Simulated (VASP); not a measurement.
# InSe2 (Pmn2_1) in VASP: notebook

The runs below take InSe2 through single point, with PBEsol.

Everything below comes from runs of VASP 6.6.1. Logs are shortened: lines on timing, memory, paths and dates and some standing lists are left out, and cuts for length are marked.

## (1) The cell of the first run

It takes space group Pmn2_1 (No. 31, orthorhombic). Conventional cell: a = 3.833 Å, b = 9.339 Å, c = 3.833 Å, α = 90.00°, β = 90.00°, γ = 90.00°. Within 3.9 Å of In (site symmetry m) lie 9 Se at 2.79 to 3.54 Å and 4 In at 3.83 Å. Se (site symmetry m) has 5 In at 2.79 to 3.16 Å and 12 Se at 3.68 to 4.02 Å within 4.1 Å. Within 3.6 Å of Se (site symmetry m) lie 4 Se at 2.72 Å and 4 In at 3.27 to 3.54 Å.

## (2) Single point, PBEsol (atoms displaced along several vibrational modes)

Input file INCAR:

```
SYSTEM = InSe2
PREC = Accurate
ENCUT = 500
EDIFF = 1E-6
ISMEAR = 0
SIGMA = 0.15
LREAL = .False.
LASPH = .True.
NELM = 120
ALGO = Normal
ISIF = 2
LWAVE = .False.
LCHARG = .True.
GGA = PS
LELF = .True.
LVHAR = .True.
NBANDS = 34
GGA_COMPAT = .False.
```

Input file KPOINTS:

```
Automatic mesh
0
Gamma
  10 10 4
  0 0 0
```

Input file POSCAR:

```
InSe2
1.0
    3.8326248902      0.0000000000      0.0000000000
    0.0000000000      3.8326248902      0.0000000000
    0.0000000000      0.0000000000      9.3391386540
In Se
2 4
Direct
    0.0138133146      0.5000000000      0.7051305665
    0.5138133146      0.0000000000      0.2948694335
    0.0112265953      0.5000000000      0.3669976376
    0.5112265953      0.0000000000      0.6330023624
   -0.0313101343      0.0000000000     -0.0115642356
    0.4686898657      0.5000000000      0.0115642356
```

Potentials or basis: VASP PAW PBE potentials, release 64 (In_d, Se).

Command:

```sh
$ cat potpaw_PBE.64/In_d/POTCAR potpaw_PBE.64/Se/POTCAR > POTCAR
$ mpirun -np 1 vasp_std > vasp.out
```

OUTCAR:

```text
SYSTEM = InSe2
   PREC = Accurate
   ENCUT = 500
   EDIFF = 1E-6
   ISMEAR = 0
   LREAL = .False.
   LASPH = .True.
   NELM = 120
   ISIF = 2
   GGA = PS

 ion  position               nearest neighbor table
   1  0.014  0.500  0.705-   4 2.79   4 2.79   4 2.80   4 2.80   3 3.16   5 3.27   5 3.27   6 3.35

   2  0.514  0.000  0.295-   3 2.79   3 2.79   3 2.80   3 2.80   4 3.16   6 3.27   6 3.27   5 3.35

   3  0.011  0.500  0.367-   2 2.79   2 2.79   2 2.80   2 2.80   1 3.16
   4  0.511  0.000  0.633-   1 2.79   1 2.79   1 2.80   1 2.80   2 3.16
   5  0.969  0.000  0.988-   6 2.72   6 2.72   6 2.72   6 2.72   1 3.27   1 3.27   2 3.35
   6  0.469  0.500  0.012-   5 2.72   5 2.72   5 2.72   5 2.72   2 3.27   2 3.27   1 3.35

  LATTYP: Found a simple tetragonal cell.
 ALAT       =     3.8326248902
 C/A-ratio  =     2.4367473785

  Lattice vectors:

 A1 = (   3.8326248902,   0.0000000000,   0.0000000000)
 A2 = (   0.0000000000,   3.8326248902,   0.0000000000)
 A3 = (   0.0000000000,   0.0000000000,   9.3391386540)

Analysis of symmetry for initial positions (statically):
=====================================================================
 Subroutine PRICEL returns:
 Original cell was already a primitive cell.

 Routine SETGRP: Setting up the symmetry group for a
 simple tetragonal supercell.

 Subroutine GETGRP returns: Found  4 space group operations
 (whereof  2 operations were pure point group operations)
 out of a pool of 16 trial point group operations.

The static configuration has the point symmetry C_1h.
 The point group associated with its full space group is C_2v.

Analysis of symmetry for dynamics (positions and initial velocities):
=====================================================================
 Subroutine PRICEL returns:
 Original cell was already a primitive cell.

 Routine SETGRP: Setting up the symmetry group for a
 simple tetragonal supercell.

 Subroutine GETGRP returns: Found  4 space group operations
 (whereof  2 operations were pure point group operations)
 out of a pool of 16 trial point group operations.

The dynamic configuration has the point symmetry C_1h.
 The point group associated with its full space group is C_2v.

 Subroutine INISYM returns: Found  4 space group operations
 (whereof  2 operations are pure point group operations),
 and found     1 'primitive' translations

----------------------------------------------------------------------------------------

                                     Primitive cell

  volume of cell :     137.1827

  direct lattice vectors                    reciprocal lattice vectors
     3.832624890  0.000000000  0.000000000     0.260917786  0.000000000  0.000000000
     0.000000000  3.832624890  0.000000000     0.000000000  0.260917786  0.000000000
     0.000000000  0.000000000  9.339138654     0.000000000  0.000000000  0.107076256

  length of vectors
     3.832624890  3.832624890  9.339138654     0.260917786  0.260917786  0.107076256

  position of ions in fractional coordinates (direct lattice)
     0.013813315  0.500000000  0.705130567
     0.513813315  0.000000000  0.294869433
     0.011226595  0.500000000  0.366997638
     0.511226595  0.000000000  0.633002362
     0.968689866  0.000000000  0.988435764
     0.468689866  0.500000000  0.011564236

  ion indices of the primitive-cell ions
   primitive index   ion index
                 1           1
                 2           2
                 3           3
                 4           4
                 5           5
                 6           6

----------------------------------------------------------------------------------------

 KPOINTS: Automatic mesh

Automatic generation of k-mesh.
 Grid dimensions read from file:
 generate k-points for:   10   10    4

 Generating k-lattice:

  Cartesian coordinates                     Fractional coordinates (reciprocal lattice)
     0.026091779  0.000000000  0.000000000     0.100000000  0.000000000  0.000000000
     0.000000000  0.026091779  0.000000000     0.000000000  0.100000000  0.000000000
     0.000000000  0.000000000  0.026769064     0.000000000  0.000000000  0.250000000

  Length of vectors
     0.026091779  0.026091779  0.026769064

  Shift w.r.t. Gamma in fractional coordinates (k-lattice)
     0.000000000  0.000000000  0.000000000

 Subroutine IBZKPT returns following result:
 ===========================================

 Found    108 irreducible k-points:

 Following reciprocal coordinates:
            Coordinates               Weight
  0.000000  0.000000  0.000000      1.000000
  0.100000  0.000000  0.000000      2.000000
  0.000000  0.100000  0.000000      2.000000
  0.200000  0.000000  0.000000      2.000000
  0.000000  0.200000  0.000000      2.000000
  0.300000  0.000000  0.000000      2.000000
[... 16 lines left out ...]
 -0.200000  0.300000  0.000000      4.000000
  0.400000  0.200000  0.000000      4.000000
 [... further k-points ...]
   k-points           NKPTS =    108   k-points in BZ     NKDIM =    108   number of bands    NBANDS=     34
   number of dos      NEDOS =    301   number of ions     NIONS =      6
   total plane-waves  NPLWV =  54880
   dimension x,y,z NGX =    28 NGY =   28 NGZ =   70
   dimension x,y,z NGXF=    56 NGYF=   56 NGZF=  140
   ions per type =               2   4
   NGX,Y,Z   is equivalent  to a cutoff of  12.15, 12.15, 12.46 a.u.
   NGXF,Y,Z  is equivalent  to a cutoff of  24.29, 24.29, 24.92 a.u.
 SYSTEM =  InSe2
   PREC   = accura    normal or accurate (medium, high low for compatibility)
   ISTART =      0    job   : 0-new  1-cont  2-samecut
   ICHARG =      2    charge: 1-file 2-atom 10-const
   ISPIN  =      1    spin polarized calculation?
   LNONCOLLINEAR =      F non collinear calculations
   LSORBIT =      F    spin-orbit coupling
   LASPH  =      T    aspherical Exc in radial PAW
   ENCUT  =  500.0 eV  36.75 Ry    6.06 a.u.   6.99  6.99 17.03*2*pi/ulx,y,z
   NELM   =    120;   NELMIN=  2; NELMDL= -5     # of ELM steps
   EDIFF  = 0.1E-05   stopping-criterion for ELM
   LREAL  =      F    real-space projection
   EDIFFG = 0.1E-04   stopping-criterion for IOM
   NSW    =      0    number of steps for IOM
   IBRION =     -1    ionic relax: 0-MD 1-quasi-New 2-CG
   NFREE  =      0    steps in history (QN), initial steepest desc. (CG)
   ISIF   =      2    stress and relaxation
   ISYM   =      2    0-nonsym 1-usesym 2-fastsym
   POTIM  = 0.5000    time-step for ionic-motion
   TEBEG  =    0.0;   TEEND  =   0.0 temperature during run
   PSTRESS=    0.0 pullay stress
   NELECT =      50.0000    total number of electrons
   NUPDOWN=      -1.0000    fix difference up-down
   EMIN   =  10.00;   EMAX   =-10.00  energy-range for DOS
   EFERMI =   0.00;   METHOD = LEGACY
   ISMEAR =     0;   SIGMA  =   0.15  broadening in eV -4-tet -1-fermi 0-gaus
   EFERMI_NEDOS =   21; number of points for ismear=-14 and -15
   IALGO  =     38    algorithm
   IMIX   =      4    mixing-type and parameters
     AMIX     =   0.40;   BMIX     =  1.00
     AMIX_MAG =   1.60;   BMIX_MAG =  1.00
  volume/ion in A,a.u.               =      22.86       154.29
  Fermi-wavevector in a.u.,A,eV,Ry     =   1.169405  2.209855 18.606082  1.367508
  Thomas-Fermi vector in A             =   2.305878
   LORBIT       =      0    0 simple, 1 ext, 2 COOP (PROOUT), +10 PAW based schemes
   GGA     = PS    functional components
   LHFCALC =     F    Hartree Fock is set to
   AEXX    =    0.0000 exact exchange contribution
   IVDW    =     0    specifies the selected vdW correction
   LEPSILON=     F    determine dielectric tensor
   LRPA    =     F    only Hartree local field effects (RPA)
 non-spin polarized calculation
 Gauss-broadening in eV      SIGMA  =   0.15
  energy-cutoff  :      500.00
  volume of cell :      137.18
 maximum number of plane-waves:      3504
   NGX = 13   NGY = 13   NGZ = 35

 number of electron      49.9999991 magnetization

 Free energy of the ion-electron system (eV)
  ---------------------------------------------------
  ext. energy  EPLUGINS =         0.00000000
  ---------------------------------------------------
  free energy    TOTEN  =       -22.74467278 eV

  energy without entropy =      -22.72064045  energy(sigma->0) =      -22.73265661

 E-fermi :   5.6315     XC(G=0): -10.3367

 val. band max:        5.6291010201   @ k =  -0.2000   0.5000   0.2500
 cond. band min:       5.6399282526   @ k =  -0.1000   0.5000   0.2500
 fundamental gap:      0.0108272325
 Fermi energy:         5.6315112591

 k-point     1 :       0.0000    0.0000    0.0000
  band No.  band energies     occupation
      1      -9.8541      2.00000
      2      -9.0909      2.00000
      3      -9.0260      2.00000
      4      -8.8300      2.00000
      5      -8.8245      2.00000
      6      -8.7711      2.00000
[... 26 lines left out ...]
     33      11.7734      0.00000
     34      12.0376      0.00000

 k-point     2 :       0.1000    0.0000    0.0000
  band No.  band energies     occupation
      1      -9.7713      2.00000
      2      -9.0725      2.00000
      3      -9.0017      2.00000
      4      -8.8233      2.00000
      5      -8.8173      2.00000
      6      -8.7761      2.00000
[... 26 lines left out ...]
     33      11.5914      0.00000
     34      11.7774      0.00000

 k-point     3 :       0.0000    0.1000    0.0000
  band No.  band energies     occupation
      1      -9.7714      2.00000
      2      -9.0726      2.00000
      3      -9.0015      2.00000
      4      -8.8229      2.00000
      5      -8.8175      2.00000
      6      -8.7763      2.00000
[... 26 lines left out ...]
     33      11.6109      0.00000
     34      12.0102      0.00000
[... 704 lines left out ...]
 k-point    23 :      -0.2000    0.3000    0.0000
  band No.  band energies     occupation
      1      -9.0285      2.00000
      2      -9.0081      2.00000
      3      -8.9707      2.00000
      4      -8.8231      2.00000
      5      -8.8098      2.00000
      6      -8.8081      2.00000
[... 26 lines left out ...]
     33      11.0487      0.00000
     34      12.0343      0.00000

 k-point    24 :       0.4000    0.2000    0.0000
  band No.  band energies     occupation
      1      -9.0431      2.00000
      2      -9.0326      2.00000
      3      -8.8642      2.00000
      4      -8.8243      2.00000
      5      -8.8179      2.00000
      6      -8.8151      2.00000
[... 26 lines left out ...]
     33      11.0445      0.00000
     34      11.7437      0.00000

 [... further k-points ...]

------------------------ aborting loop because EDIFF is reached ----------------------------------------

  FORCE on cell =-STRESS in cart. coord.  units (eV):
  Direction    XX          YY          ZZ          XY          YZ          ZX
  --------------------------------------------------------------------------------------
  -------------------------------------------------------------------------------------
  Total        0.5699388     -0.5966863      0.1644268      0.0000000      0.0000000      0.0000000
  in kB        6.6563986     -6.9687872      1.9203653      0.0000000      0.0000000      0.0000000
  external PRESSURE =       0.5359922 kB  Pullay stress =       0.0000000 kB

 VOLUME and BASIS-vectors are now :
 -----------------------------------------------------------------------------
  energy-cutoff  :      500.00
  volume of cell :      137.18
      direct lattice vectors                 reciprocal lattice vectors
     3.832624890  0.000000000  0.000000000     0.260917786  0.000000000  0.000000000
     0.000000000  3.832624890  0.000000000     0.000000000  0.260917786  0.000000000
     0.000000000  0.000000000  9.339138654     0.000000000  0.000000000  0.107076256

 POSITION                                       TOTAL-FORCE (eV/Angst)
 -----------------------------------------------------------------------------------
      0.05294      1.91631      6.58531         0.011271      0.000000     -0.016380
      1.96925      0.00000      2.75383         0.011271      0.000000      0.016380
      0.04303      1.91631      3.42744        -0.016702      0.000000      0.015898
      1.95934      0.00000      5.91170        -0.016702      0.000000     -0.015898
      3.71262      0.00000      9.23114         0.005431      0.000000      0.046734
      1.79631      1.91631      0.10800         0.005431      0.000000     -0.046734
 -----------------------------------------------------------------------------------
    total drift:                               -0.000727      0.000000     -0.000007

  FREE ENERGIE OF THE ION-ELECTRON SYSTEM (eV)
  ---------------------------------------------------
  free  energy   TOTEN  =       -22.7446727808 eV

  energy  without entropy=      -22.7206404459  energy(sigma->0) =      -22.73265661
```

Run time: 7.3 min. Hardware: 1 thread of Oxide Virtual Turin-like, shared host; peak memory 0.45 GiB.

What came out:

* Free energy: -22.7447 eV
* Pressure: 0.1 GPa
* Largest force: 0.047 eV/Å
* Band gap on the k mesh: zero (bands 25 and 26 overlap by 2.33 eV)

Forces in eV/Å, atoms in the order of the input:
```
In   0.011  0.000 -0.016
In   0.011  0.000  0.016
Se  -0.017  0.000  0.016
Se  -0.017  0.000 -0.016
Se   0.005  0.000  0.047
Se   0.005  0.000 -0.047
```

Caveat: the cell differs from its parent crystal (atoms displaced along several vibrational modes); the PAW data sets were made with another functional, which shifts forces and pressure a little; spin-orbit coupling is left out, which moves the levels of the heavy elements.

(Part 1 of 2 ends here.)

The gap in the log of VASP goes by the Fermi energy; the results here count the filled bands.